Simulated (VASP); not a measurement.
A run of VASP 6.6.1 is set up as follows.

The input INCAR:

```
  PREC = Accurate
  ENCUT = 400
  EDIFF = 1E-6
  ISMEAR = 0
  SIGMA = 0.1
  LREAL = F
  LASPH = T
  NELM = 120
  ALGO = Normal
  ISIF = 2
  LWAVE = F
  LCHARG = F
  GGA = PE
  NBANDS = 12
  GGA_COMPAT = F
```

File KPOINTS:

```
regular mesh
0
Gamma
  8 8 8
```

File POSCAR:

```
Tl
1.0
    0.0000000000     -3.7920000000      0.0000000000
    3.7920000000      0.0000000000      0.0000000000
   -1.8960000000      1.8960000000      6.3850000000
Tl
1
Direct
    0.0000000000      0.0000000000      0.0000000000
```

Potentials or basis: VASP PAW PBE potentials, release 64 (Tl_d).

Run with:

```console
$ cat potpaw_PBE.64/Tl_d/POTCAR > POTCAR
$ mpirun -np 1 vasp_std > vasp.out
```

(1) What does it give for the pressure?

(2) What does it give for the band gap on the k mesh?

Results:

(1) -1.6 GPa.

(2) zero (an odd number of electrons rules out a gap without spin polarisation).

Caveat: spin-orbit coupling is left out, which moves the levels of the heavy elements.

Run time: the PBE single point behind this needed 66 s on one MPI rank of Intel Xeon 8259CL. The host was shared with other jobs.
